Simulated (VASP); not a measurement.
Cr:

```
CELL_PARAMETERS angstrom
-1.44195 1.44195 1.44195
1.44195 -1.44195 1.44195
1.44195 1.44195 -1.44195
ATOMIC_POSITIONS crystal
Cr 0.00000 0.00000 0.00000
```

| Property | Result |
| --- | --- |
| Program | VASP 6.6.1 |
| Task | relaxation of cell and atoms |
| Functional | r2SCAN |
| Potentials or basis | VASP PAW PBE potentials, release 64 (Cr_pv) |
| Cutoff | 600 eV |
| k mesh | 15 × 15 × 15 |
| Occupations | fermi-dirac, width 0.1 eV |
| Spin | no spin polarisation |

At the start: pressure -13.6 GPa; volume 11.99 Å³/atom.

How do energy, volume and symmetry change on relaxing?

Over 4 steps the energy falls by 28.6 meV/atom and the volume is 11.35 Å³/atom (-5.3 %); space group Im-3m (No. 229, to 0.1 Å) before and after.

The path:
```csv
step,energy change (eV),largest force (eV/Å),pressure (GPa),volume (Å³)
1,0.0000,0.0000,-13.56,11.99
2,0.0669,0.0000,32.14,10.32
3,-0.0285,0.0000,-0.42,11.37
4,-0.0286,0.0000,-0.05,11.35
```

Final structure:
```
Cr
1.0
    -1.41581    1.41581    1.41581
     1.41581   -1.41581    1.41581
     1.41581    1.41581   -1.41581
Cr
1
Cartesian
  0.0000 0.0000 2.8316
```

Caveat: the PAW data sets were made with another functional, which shifts forces and pressure a little; the run has no spin polarisation.

The r2SCAN cell relaxation behind this took 3.2 min (wall time) on one MPI rank of Intel Xeon Platinum 8488C (Sapphire Rapids). Command: `mpirun -np 1 vasp_std > vasp.out`. The host was shared with other jobs.
